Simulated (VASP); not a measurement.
A run of VASP 6.6.1 is set up as follows.

File INCAR:

```
SYSTEM = RbTe2P3
PREC = Accurate
ENCUT = 520
EDIFF = 1E-6
ISMEAR = 0
SIGMA = 0.1
LREAL = .FALSE.
LASPH = .TRUE.
NELM = 100
ALGO = Normal
ISIF = 2
LWAVE = .FALSE.
LCHARG = .FALSE.
GGA = PE
NBANDS = 27
```

KPOINTS

```
Automatic mesh
0
G
  3 3 3
  0 0 0
```

POSCAR

```
RbTe2P3
1.0
    3.1896177800      1.8415266800      5.0670923300
   -3.1896177800      1.8415266800      5.0670923300
    0.0000000000     -3.6830533600      5.0670923300
Rb Te P
1 2 3
Direct
    0.0000000000      0.0000000000      0.0000000000
    0.6265190200      0.6265190200      0.6265190200
    0.3734809800      0.3734809800      0.3734809800
    0.0000000000      0.5000000000      0.0000000000
    0.5000000000      0.0000000000      0.0000000000
    0.0000000000      0.0000000000      0.5000000000
```

Potentials or basis: VASP PAW PBE potentials, release 64 (Rb_sv, Te, P).

The run is started by

```console
$ cat potpaw_PBE.64/Rb_sv/POTCAR potpaw_PBE.64/Te/POTCAR potpaw_PBE.64/P/POTCAR > POTCAR
$ mpirun -np 1 vasp_std > vasp.out
```

Question: Predict the band gap on the k mesh.

Answer: Zero (bands 18 and 19 overlap by 0.46 eV).

Question: Predict the largest force.

Answer: 0.141 eV/Å.

Question: Estimate the pressure.

Answer: -6.0 GPa.

Forces in eV/Å, atoms in the order of the input:
```
Rb   0.000  0.000  0.000
Te   0.000  0.000  0.141
Te   0.000  0.000 -0.141
P    0.000  0.000  0.000
P    0.000  0.000  0.000
P    0.000  0.000  0.000
```

Caveat: the k points lie up to 0.40 Å⁻¹ apart; spin-orbit coupling is left out, which moves the levels of the heavy elements.

Run time: the PBE single point behind this (6 atoms in its input) needed 22 s on one MPI rank of Intel Xeon 6975P-C (Granite Rapids). The host was shared, so the time is rough.
